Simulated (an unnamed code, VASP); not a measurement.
TiO2 in VASP and in the unnamed code

```
CELL_PARAMETERS angstrom
-1.84520 1.84520 5.01915
1.84520 -1.84520 5.01915
1.84520 1.84520 -5.01915
ATOMIC_POSITIONS crystal
Ti 0.00000 0.00000 0.00000
Ti 0.75000 0.25000 0.50000
O 0.20527 0.20527 0.00000
O 0.95527 0.45527 0.50000
O 0.54473 0.04473 0.50000
O 0.79473 0.79473 0.00000
```

Alike in both runs: task single point; functional PBE; k mesh 8 × 8 × 8; occupations gaussian, width 0.05 eV; no spin polarisation; Hubbard terms Ti d U = 4.0 eV.

```csv
,VASP,unnamed code
version,VASP 6.6.1,unnamed code
potentials or method,"VASP PAW PBE potentials, release 64 (Ti_sv, O)","scalar-relativistic, plane waves, PAW"
plane-wave cutoff (eV),600,520
valence electrons in the cell,48,48
```

VASP gave:

```
gap on the k mesh at the Fermi level (eV)                     : 2.85
least direct gap on the mesh (eV)                             : 3.20
pressure (GPa)                                                : 14.5
traceless stress, the component that is largest in VASP (GPa) : -11.24
rms of the force components (eV/Å)                            : 0.196
```

Question: Which values does the unnamed code return?

Answer: gap on the k mesh at the Fermi level (eV): 2.78; least direct gap on the mesh (eV): 3.13; pressure (GPa): 9.7; traceless stress, the component that is largest in VASP (GPa): -9.39; rms of the force components (eV/Å): 0.230.

The programs project onto different local orbitals, so the same U acts differently, and such runs can settle in different states. Atom by atom the forces differ by 0.035 eV/Å (rms over components).

How long it took:

|  | VASP | unnamed code |
| --- | --- | --- |
| wall time | not given | 18 s |
| run on | 1 core | 2 threads |
| processor | virtual AMD Turin | Intel Xeon at 2.5 GHz (Skylake/Cascade Lake) |
| launch command | `mpirun -np 1 vasp_std > vasp.out` | `dft run input.yaml --threads 2 --pin off --max-ram 4096MiB --backend cpu --events-out ev --progress --plain --runs-dir out` |

Each run was timed once on a host shared with other jobs, which can slow it. A time includes anything else that the run computed. The unnamed code was a development build. These times show the scale of the cost.
